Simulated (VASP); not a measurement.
# Sc2I (Fd-3m) in VASP: relaxation of cell and atoms with PBE

Aim: the relaxation of cell and atoms of Sc2I with PBE.

All numbers are computed with VASP 6.6.1; they aren't measurements. Logs are shortened: lines on timing, memory, paths and dates and some standing lists are left out, and cuts for length are marked.

## (1) The cell of the first run

Symmetry: Fd-3m, No. 227, cubic system. Conventional cell: a = 8.683 Å, b = 8.683 Å, c = 8.683 Å, α = 90.00°, β = 90.00°, γ = 90.00°. Within 4.0 Å of Sc (site symmetry -3m) lie 6 Sc at 3.07 Å and 6 I at 3.60 Å. Within 4.7 Å of I (site symmetry -43m) lie 12 Sc at 3.60 Å and 4 I at 3.76 Å.

## (2) Relaxation of cell and atoms, PBE

INCAR

```
SYSTEM = Sc2I
PREC = Accurate ; ENCUT = 600
EDIFF = 1E-6 ; ISMEAR = 0
SIGMA = 0.1 ; LREAL = .FALSE.
LASPH = .TRUE. ; NELM = 80
ALGO = Normal ; ISIF = 3
LWAVE = .FALSE. ; LCHARG = .FALSE.
GGA = PE ; IBRION = 2
NSW = 100 ; EDIFFG = -0.01
```

KPOINTS

```
Automatic mesh
0
G
  8 8 8
  0 0 0
```

POSCAR

```
Sc2I
1.0
    0.0000000000      4.3413715931      4.3413715931
    4.3413715931      0.0000000000      4.3413715931
    4.3413715931      4.3413715931      0.0000000000
Sc I
4 2
Direct
    0.6250000000      0.6250000000      0.6250000000
    0.1250000000      0.6250000000      0.6250000000
    0.6250000000      0.6250000000      0.1250000000
    0.6250000000      0.1250000000      0.6250000000
    0.0000000000      0.0000000000      0.0000000000
    0.2500000000      0.2500000000      0.2500000000
```

Potentials or basis: VASP PAW PBE potentials, release 64 (Sc_sv, I).

Started as:

```
$ cat potpaw_PBE.64/Sc_sv/POTCAR potpaw_PBE.64/I/POTCAR > POTCAR
$ mpirun -np 1 vasp_std > vasp.out
```

OUTCAR:

```text
SYSTEM = Sc2I
   PREC = Accurate
   ENCUT = 600
   EDIFF = 1E-6
   ISMEAR = 0
   LREAL = .FALSE.
   LASPH = .TRUE.
   NELM = 80
   ISIF = 3
   GGA = PE
   IBRION = 2
   NSW = 100
   EDIFFG = -0.01

 ion  position               nearest neighbor table
   1  0.625  0.625  0.625-   2 3.07   3 3.07   4 3.07   3 3.07   4 3.07   2 3.07
   2  0.125  0.625  0.625-   1 3.07   3 3.07   4 3.07   1 3.07   3 3.07   4 3.07
   3  0.625  0.625  0.125-   1 3.07   1 3.07   2 3.07   4 3.07   4 3.07   2 3.07
   4  0.625  0.125  0.625-   1 3.07   3 3.07   1 3.07   2 3.07   3 3.07   2 3.07
   5  0.000  0.000  0.000-
   6  0.250  0.250  0.250-

  LATTYP: Found a face centered cubic cell.
 ALAT       =     8.6827431862

  Lattice vectors:

 A1 = (   0.0000000000,   4.3413715931,   4.3413715931)
 A2 = (   4.3413715931,   0.0000000000,   4.3413715931)
 A3 = (   4.3413715931,   4.3413715931,   0.0000000000)

Analysis of symmetry for initial positions (statically):
=====================================================================
 Subroutine PRICEL returns:
 Original cell was already a primitive cell.

 Routine SETGRP: Setting up the symmetry group for a
 face centered cubic supercell.

 Subroutine GETGRP returns: Found 48 space group operations
 (whereof 24 operations were pure point group operations)
 out of a pool of 48 trial point group operations.

The static configuration has the point symmetry T_d .
 The point group associated with its full space group is O_h .

Analysis of symmetry for dynamics (positions and initial velocities):
=====================================================================
 Subroutine PRICEL returns:
 Original cell was already a primitive cell.

 Routine SETGRP: Setting up the symmetry group for a
 face centered cubic supercell.

 Subroutine GETGRP returns: Found 48 space group operations
 (whereof 24 operations were pure point group operations)
 out of a pool of 48 trial point group operations.

The dynamic configuration has the point symmetry T_d .
 The point group associated with its full space group is O_h .

 Subroutine INISYM returns: Found 48 space group operations
 (whereof 24 operations are pure point group operations),
 and found     1 'primitive' translations

----------------------------------------------------------------------------------------

                                     Primitive cell

  volume of cell :     163.6481

  direct lattice vectors                    reciprocal lattice vectors
     0.000000000  4.341371593  4.341371593    -0.115170975  0.115170975  0.115170975
     4.341371593  0.000000000  4.341371593     0.115170975 -0.115170975  0.115170975
     4.341371593  4.341371593  0.000000000     0.115170975  0.115170975 -0.115170975

  length of vectors
     6.139626586  6.139626586  6.139626586     0.199481981  0.199481981  0.199481981

  position of ions in fractional coordinates (direct lattice)
     0.625000000  0.625000000  0.625000000
     0.125000000  0.625000000  0.625000000
     0.625000000  0.625000000  0.125000000
     0.625000000  0.125000000  0.625000000
     0.000000000  0.000000000  0.000000000
     0.250000000  0.250000000  0.250000000

  ion indices of the primitive-cell ions
   primitive index   ion index
                 1           1
                 2           2
                 3           3
                 4           4
                 5           5
                 6           6

----------------------------------------------------------------------------------------

 KPOINTS: Automatic mesh

Automatic generation of k-mesh.
 Grid dimensions read from file:
 generate k-points for:    8    8    8

 Generating k-lattice:

  Cartesian coordinates                     Fractional coordinates (reciprocal lattice)
    -0.014396372  0.014396372  0.014396372     0.125000000  0.000000000  0.000000000
     0.014396372 -0.014396372  0.014396372     0.000000000  0.125000000  0.000000000
     0.014396372  0.014396372 -0.014396372     0.000000000  0.000000000  0.125000000

  Length of vectors
     0.024935248  0.024935248  0.024935248

  Shift w.r.t. Gamma in fractional coordinates (k-lattice)
     0.000000000  0.000000000  0.000000000

 Subroutine IBZKPT returns following result:
 ===========================================

 Found     29 irreducible k-points:

 Following reciprocal coordinates:
            Coordinates               Weight
  0.000000  0.000000  0.000000      1.000000
  0.125000  0.000000  0.000000      8.000000
  0.250000  0.000000  0.000000      8.000000
  0.375000  0.000000  0.000000      8.000000
  0.500000  0.000000  0.000000      4.000000
  0.125000  0.125000  0.000000      6.000000
[... 16 lines left out ...]
  0.500000  0.250000  0.125000     48.000000
 -0.375000  0.250000  0.125000     24.000000
 [... further k-points ...]
   k-points           NKPTS =     29   k-points in BZ     NKDIM =     29   number of bands    NBANDS=     34
   number of dos      NEDOS =    301   number of ions     NIONS =      6
   total plane-waves  NPLWV = 125000
   dimension x,y,z NGX =    50 NGY =   50 NGZ =   50
   dimension x,y,z NGXF=   100 NGYF=  100 NGZF=  100
   ions per type =               4   2
   NGX,Y,Z   is equivalent  to a cutoff of  13.54, 13.54, 13.54 a.u.
   NGXF,Y,Z  is equivalent  to a cutoff of  27.08, 27.08, 27.08 a.u.
 SYSTEM =  Sc2I
   PREC   = accura    normal or accurate (medium, high low for compatibility)
   ISTART =      0    job   : 0-new  1-cont  2-samecut
   ICHARG =      2    charge: 1-file 2-atom 10-const
   ISPIN  =      1    spin polarized calculation?
   LNONCOLLINEAR =      F non collinear calculations
   LSORBIT =      F    spin-orbit coupling
   LASPH  =      T    aspherical Exc in radial PAW
   ENCUT  =  600.0 eV  44.10 Ry    6.64 a.u.  12.26 12.26 12.26*2*pi/ulx,y,z
   NELM   =     80;   NELMIN=  2; NELMDL= -5     # of ELM steps
   EDIFF  = 0.1E-05   stopping-criterion for ELM
   LREAL  =      F    real-space projection
   EDIFFG = -.1E-01   stopping-criterion for IOM
   NSW    =    100    number of steps for IOM
   IBRION =      2    ionic relax: 0-MD 1-quasi-New 2-CG
   NFREE  =      1    steps in history (QN), initial steepest desc. (CG)
   ISIF   =      3    stress and relaxation
   ISYM   =      2    0-nonsym 1-usesym 2-fastsym
   POTIM  = 0.5000    time-step for ionic-motion
   TEBEG  =    0.0;   TEEND  =   0.0 temperature during run
   PSTRESS=    0.0 pullay stress
   NELECT =      58.0000    total number of electrons
   NUPDOWN=      -1.0000    fix difference up-down
   EMIN   =  10.00;   EMAX   =-10.00  energy-range for DOS
   EFERMI =   0.00;   METHOD = LEGACY
   ISMEAR =     0;   SIGMA  =   0.10  broadening in eV -4-tet -1-fermi 0-gaus
   EFERMI_NEDOS =   21; number of points for ismear=-14 and -15
   IALGO  =     38    algorithm
   IMIX   =      4    mixing-type and parameters
     AMIX     =   0.40;   BMIX     =  1.00
     AMIX_MAG =   1.60;   BMIX_MAG =  1.00
  volume/ion in A,a.u.               =      27.27       184.06
  Fermi-wavevector in a.u.,A,eV,Ry     =   1.158548  2.189337 18.262181  1.342232
  Thomas-Fermi vector in A             =   2.295149
   LORBIT       =      0    0 simple, 1 ext, 2 COOP (PROOUT), +10 PAW based schemes
   GGA     = PE    functional components
   LHFCALC =     F    Hartree Fock is set to
   AEXX    =    0.0000 exact exchange contribution
   IVDW    =     0    specifies the selected vdW correction
   LEPSILON=     F    determine dielectric tensor
   LRPA    =     F    only Hartree local field effects (RPA)
 conjugate gradient relaxation of ions
 non-spin polarized calculation
 Gauss-broadening in eV      SIGMA  =   0.10
  energy-cutoff  :      600.00
  volume of cell :      163.65
 maximum number of plane-waves:      5577
 NGX is ok and might be reduce to    50

--------------------------------------- Ionic step        1  -------------------------------------------

 number of electron      58.0000009 magnetization

 Free energy of the ion-electron system (eV)
  ---------------------------------------------------
  ext. energy  EPLUGINS =         0.00000000
  ---------------------------------------------------
  free energy    TOTEN  =       -26.81487301 eV

  energy without entropy =      -26.75421409  energy(sigma->0) =      -26.78454355

------------------------ aborting loop because EDIFF is reached ----------------------------------------

  FORCE on cell =-STRESS in cart. coord.  units (eV):
  Direction    XX          YY          ZZ          XY          YZ          ZX
  --------------------------------------------------------------------------------------
  -------------------------------------------------------------------------------------
  Total        1.8596947      1.8596947      1.8596947      0.0000000      0.0000000      0.0000000
  in kB       18.2071243     18.2071243     18.2071243      0.0000000      0.0000000      0.0000000
  external PRESSURE =      18.2071243 kB  Pullay stress =       0.0000000 kB
[... 65 lines left out ...]
  energy  without entropy=      -26.8018832754  energy(sigma->0) =      -26.83159378

--------------------------------------- Ionic step        3  -------------------------------------------

 number of electron      57.9999989 magnetization

 Free energy of the ion-electron system (eV)
  ---------------------------------------------------
  ext. energy  EPLUGINS =         0.00000000
  ---------------------------------------------------
  free energy    TOTEN  =       -26.86214777 eV

  energy without entropy =      -26.80289741  energy(sigma->0) =      -26.83252259

 E-fermi :   5.4315     XC(G=0):  -9.4243

 val. band max:        5.4216381187   @ k =   0.2500   0.2500   0.0000
 cond. band min:       5.4339192384   @ k =   0.5000   0.3750   0.0000
 fundamental gap:      0.0122811197
 Fermi energy:         5.4315478581

 k-point     1 :       0.0000    0.0000    0.0000
  band No.  band energies     occupation
      1     -44.6453      2.00000
      2     -44.5786      2.00000
      3     -44.5786      2.00000
      4     -44.5786      2.00000
      5     -23.4561      2.00000
      6     -23.4561      2.00000
[... 877 lines left out ...]
     33       5.8694      0.00000
     34       6.2081      0.00000

 [... further k-points ...]

------------------------ aborting loop because EDIFF is reached ----------------------------------------

  FORCE on cell =-STRESS in cart. coord.  units (eV):
  Direction    XX          YY          ZZ          XY          YZ          ZX
  --------------------------------------------------------------------------------------
  -------------------------------------------------------------------------------------
  Total       -0.0019139     -0.0019139     -0.0019139      0.0000000      0.0000000      0.0000000
  in kB       -0.0177955     -0.0177955     -0.0177955      0.0000000      0.0000000      0.0000000
  external PRESSURE =      -0.0177955 kB  Pullay stress =       0.0000000 kB
[... 21 lines left out ...]
  FREE ENERGIE OF THE ION-ELECTRON SYSTEM (eV)
  ---------------------------------------------------
  free  energy   TOTEN  =       -26.8621477671 eV

  energy  without entropy=      -26.8028974068  energy(sigma->0) =      -26.83252259

 reached required accuracy - stopping structural energy minimisation
```

Wall time 6.3 min (1 thread of AMD EPYC 9R45 (Zen 5), shared host); peak memory 0.43 GiB.

Results:

* Free energy: -26.8621 eV
* Relaxed volume: 28.72 Å³/atom
* Relaxed cell: a = 6.246 Å, b = 6.246 Å, c = 6.246 Å, α = 60.00°, β = 60.00°, γ = 60.00°
* Space group after relaxing (to 0.1 Å): Fd-3m (No. 227)
* Energy gained by relaxing: 7.9 meV/atom
* Ionic steps: 3
* Pressure after relaxing: 0.0 GPa
* Band gap on the k mesh: zero (bands 29 and 30 overlap by 0.24 eV)

The path:
| step | energy change (eV) | largest force (eV/Å) | pressure (GPa) | volume (Å³) |
| --- | --- | --- | --- | --- |
| 1 | 0.0000 | 0.0000 | 1.82 | 163.65 |
| 2 | -0.0464 | 0.0000 | 0.23 | 171.10 |
| 3 | -0.0473 | 0.0000 | 0.00 | 172.31 |

Final structure:
```
Sc I
1.0
     0.00000    4.41669    4.41669
     4.41669    0.00000    4.41669
     4.41669    4.41669    0.00000
Sc I
4 2
Cartesian
  5.5209 5.5209 5.5209
  5.5209 3.3125 3.3125
  3.3125 3.3125 5.5209
  3.3125 5.5209 3.3125
  0.0000 0.0000 0.0000
  2.2083 2.2083 2.2083
```

Caveat: spin-orbit coupling is left out, which moves the levels of the heavy elements.
